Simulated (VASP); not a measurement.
Here is a VASP 6.6.1 calculation.

File INCAR:

```
SYSTEM = Fe
PREC = Accurate ; ENCUT = 690
EDIFF = 1E-6 ; ISMEAR = -1
SIGMA = 0.05 ; LREAL = .False.
LASPH = .True. ; NELM = 200
ALGO = Normal ; ISIF = 2
LWAVE = .False. ; LCHARG = .True.
ISPIN = 2 ; MAGMOM = 1.537 -1.537
LORBIT = 11 ; LMAXMIX = 4
GGA = PE ; LELF = .True.
LVHAR = .True. ; NBANDS = 27
GGA_COMPAT = .False.
```

Contents of KPOINTS:

```
regular mesh
0
Gamma
  15 15 10
  0 0 0
```

Contents of POSCAR:

```
Fe
1.0
    2.4532688008      0.0000000000      0.0000000000
    0.0000000000      2.4532688008      0.0000000000
    0.0000000000      0.0000000000      3.7296004001
Fe
2
Direct
    1.0000000000      1.0000000000      0.0000000000
    0.5000000000      0.5000000000      0.5000000000
```

Potentials or basis: VASP PAW PBE potentials, release 64 (Fe_sv).

Command:

```sh
$ cat potpaw_PBE.64/Fe_sv/POTCAR > POTCAR
$ mpirun -np 1 vasp_std > vasp.out
```

What does it give for the net moment?

0.00 μB per cell.

Predict the band gap on the k mesh.

zero (filled and empty bands overlap).

Stress tensor (GPa, compression positive):
```
-9.40  0.00  0.00
 0.00 -9.40  0.00
 0.00  0.00 -7.14
```

Caveat: the cell stands under tension; the antiferromagnetic order is the one typed at the start, and another may lie lower.

Timing: the PBE single point behind this (2 atoms in its input) took 4.6 min (wall time) on one MPI rank of Intel Xeon Platinum 8259CL (Skylake/Cascade Lake). The host was shared with other jobs, which can slow a run.
